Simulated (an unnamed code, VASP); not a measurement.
# One calculation of TiAl, two programs

```
Ti Al
1.0
     0.00000   -3.15647    0.00000
     0.00000    0.00000   -3.15647
    11.46942    0.00000    0.00000
Ti Al
3 3
Direct
  0.00000 0.00000 0.20639
  0.00000 0.00000 0.48160
  0.00000 0.00000 0.75681
  0.50000 0.50000 0.06879
  0.50000 0.50000 0.34400
  0.50000 0.50000 0.61920
```

Alike in both runs: task single point; functional PBEsol; k mesh 19 × 19 × 7; occupations gaussian, width 0.15 eV; no spin polarisation.

|  | VASP | unnamed code |
| --- | --- | --- |
| version | VASP 6.6.1 | unnamed code |
| potentials or method | VASP PAW PBE potentials, release 64 (Ti_sv, Al) | scalar-relativistic, plane waves, PAW |
| plane-wave cutoff (eV) | 520 | 420 |
| valence electrons in the cell | 45 | 45 |

VASP gave:

- gap on the k mesh at the Fermi level (eV): none
- pressure (GPa): -4.9
- traceless stress, the component that is largest in VASP (GPa): 3.06
- rms of the force components (eV/Å): 0.225

Task: What did the unnamed code give for the same quantities?

Result: gap on the k mesh at the Fermi level (eV): none; pressure (GPa): -5.0; traceless stress, the component that is largest in VASP (GPa): 3.07; rms of the force components (eV/Å): 0.223.

VASP's potentials were made for PBE, not for PBEsol. Atom by atom the forces differ by 0.003 eV/Å (rms over components). A gap of «none» marks a metal or a gap that the smearing closes.

How long it took:

- unnamed code: 34 s of wall time on 2 threads of an Arm Neoverse V1, started by `dft run input.yaml --threads 2 --pin off --max-ram 5120MiB --backend cpu --events-out ev --progress --plain --runs-dir out`.

Each time is that of a single run on a host shared with other jobs, which can slow it. A time includes anything else that the run computed. The unnamed code was a development build.
